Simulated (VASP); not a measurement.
Runs of VASP 6.6.1 on NiO. Symmetry: Fm-3m, No. 225, cubic system. The conventional cell has a = 4.172 Å, b = 4.172 Å, c = 4.172 Å, α = 90.00°, β = 90.00°, γ = 90.00°. Ni (site symmetry m-3m) has 6 O at 2.09 Å within 2.8 Å. Within 2.8 Å of O (site symmetry m-3m) lie 6 Ni at 2.09 Å. 

```tsv
level	U	gap on the mesh (eV)	pressure (GPa)	moment (μB)
PBE+D3(BJ)+U	Ni d U = 6.0 eV	2.43	0.1	2.00
PBE+D3(BJ)	-	none	(b)	(c)
PBE+D3(BJ)+U	Ni d U = 1.5 eV	none	3.8	1.95
PBE+D3(BJ)+U	Ni d U = 4.5 eV	1.63	(a)	2.00
PBE+D3(BJ)+U	Ni d U = 3.0 eV	0.85	3.1	2.00
```

Alike in all rows: task single point; potentials or basis VASP PAW PBE potentials, release 64 (Ni, O); spin collinear, ferromagnetic start; cell as given; k mesh 13 × 13 × 13; cutoff (eV) 600; smearing fermi-dirac 0.15 eV.

**Question.** Estimate the missing entries.

**Answer.** (a) 1.7; (b) 1.1; (c) 1.54.

Caveats: a cell with one magnetic atom can't hold antiferromagnetic order, which such compounds often take; an odd mesh through Γ misses points on the zone boundary, where band edges can lie (at least some runs); the cell stands under pressure (at least some runs); semilocal functionals often make such compounds metallic where correlation or magnetic order opens a gap, which also shifts bond lengths (at least some runs).

A gap of «none» marks levels without a gap at the run's occupations.

Wall-clock times with 2 atoms in the input: PBE+D3(BJ)+U single point (4 runs), 2.5 to 2.8 min each; PBE+D3(BJ) single point, 2.7 min. They ran on one MPI rank of Intel Xeon 8259CL. Launch command: `mpirun -np 1 vasp_std > vasp.out`. Each time covers all that its run computed. The hosts were shared with other jobs.
